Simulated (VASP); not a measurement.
Here is a VASP 6.6.1 calculation.

INCAR

```
SYSTEM = FeO
  PREC = Accurate
  ENCUT = 700
  EDIFF = 1E-7
  ISMEAR = -1
  SIGMA = 0.05
  LREAL = .FALSE.
  LASPH = .TRUE.
  NELM = 200
  ALGO = Normal
  ISIF = 3
  LWAVE = .FALSE.
  LCHARG = .FALSE.
  ISPIN = 2
  MAGMOM = 3 0
  LORBIT = 11
  LMAXMIX = 4
  LDAU = .TRUE.
  LDAUTYPE = 2
  LDAUL = 2 -1
  LDAUU = 1 0
  LDAUJ = 0 0
  LDAUPRINT = 1
  GGA = PE
  IBRION = 2
  NSW = 60
  EDIFFG = -0.01
  GGA_COMPAT = .FALSE.
  NELMIN = 4
```

Contents of KPOINTS:

```
regular mesh
0
G
  11 11 11
  0 0 0
```

POSCAR

```
FeO
1.0
    0.0000000000      2.1554001600      2.1554001600
    2.1554001600      0.0000000000      2.1554001600
    2.1554001600      2.1554001600      0.0000000000
Fe O
1 1
Direct
    0.0000000000      0.0000000000      0.0000000000
    0.5000000000      0.5000000000      0.5000000000
```

Potentials or basis: VASP PAW PBE potentials, release 64 (Fe_sv, O).

The run is started by

```sh
$ cat potpaw_PBE.64/Fe_sv/POTCAR potpaw_PBE.64/O/POTCAR > POTCAR
$ mpirun -np 1 vasp_std > vasp.out
```

(1) Estimate the space group after relaxing (to 0.1 Å).

(2) What does it give for the band gap on the k mesh?

(3) What does it give for the net moment?

(4) Predict the relaxed volume.

Answers

(1) Fm-3m (No. 225).

(2) zero (filled and empty bands overlap).

(3) 4.00 μB per cell.

(4) 9.96 Å³/atom.

Caveat: a cell with one magnetic atom can't hold antiferromagnetic order, which such compounds often take.

Timing: the PBE+U cell relaxation behind this (2 atoms in its input) took 3.5 min (wall time) on one MPI rank of Intel Xeon Platinum 8488C (Sapphire Rapids). The host was shared, so the time is rough.
